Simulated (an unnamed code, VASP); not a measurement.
**One calculation of HfO3, two programs**

```
CELL_PARAMETERS angstrom
4.02527 0.00000 0.00229
0.00000 3.23178 0.00000
-0.94140 0.00000 7.15181
ATOMIC_POSITIONS crystal
Hf 0.28773 0.75000 0.66197
Hf 0.71227 0.25000 0.33803
O 0.85894 0.75000 0.17507
O 0.14106 0.25000 0.82493
O 0.23939 0.25000 0.45473
O 0.76061 0.75000 0.54527
O 0.51161 0.25000 0.82489
O 0.48839 0.75000 0.17511
```

Alike in both runs: functional r2SCAN; k mesh 6 × 8 × 4; occupations gaussian, width 0.02 eV; no spin polarisation.

The unnamed code relaxed the structure, and its values are those at the end. VASP's run is a single point on that final structure, the one shown.

|  | VASP | unnamed code |
| --- | --- | --- |
| version | VASP 6.6.1 | unnamed code |
| potentials or method | VASP PAW PBE potentials, release 64 (Hf_pv, O), cutoff 520 eV | scalar-relativistic, plane waves, PAW |
| valence electrons in the cell | 56 | 88 |

```tsv
	VASP	unnamed code	unnamed code less VASP
gap on the k mesh at the Fermi level (eV)	4.05	4.08	+0.033
least direct gap on the mesh (eV)	4.21	4.24	+0.025
pressure (GPa)	-2.2	0.0	+2.19
rms of the force components (eV/Å)	0.118	0.003	-0.1156
```

VASP's potentials were made for PBE, not for r2SCAN. With one functional, cell and mesh, what is left measures potentials, basis and numerics. VASP's potentials hold 56 valence electrons a cell and the unnamed code's 88, so a difference there can come from the potentials and not from the codes.

Neither program's run includes spin-orbit coupling.

Time and hardware:

- unnamed code: 107 s of wall time on 2 threads of an Intel Xeon at 2.5 GHz (Skylake/Cascade Lake), started by `dft run input.yaml --threads 2 --pin off --max-ram 5120MiB --backend cpu --events-out ev --progress --plain --runs-dir out`.

Each time is that of a single run on a shared host, so it is rough. The unnamed code's time covers its whole relaxation, of 3 steps. The unnamed code was a development build. These times show the scale of the cost.
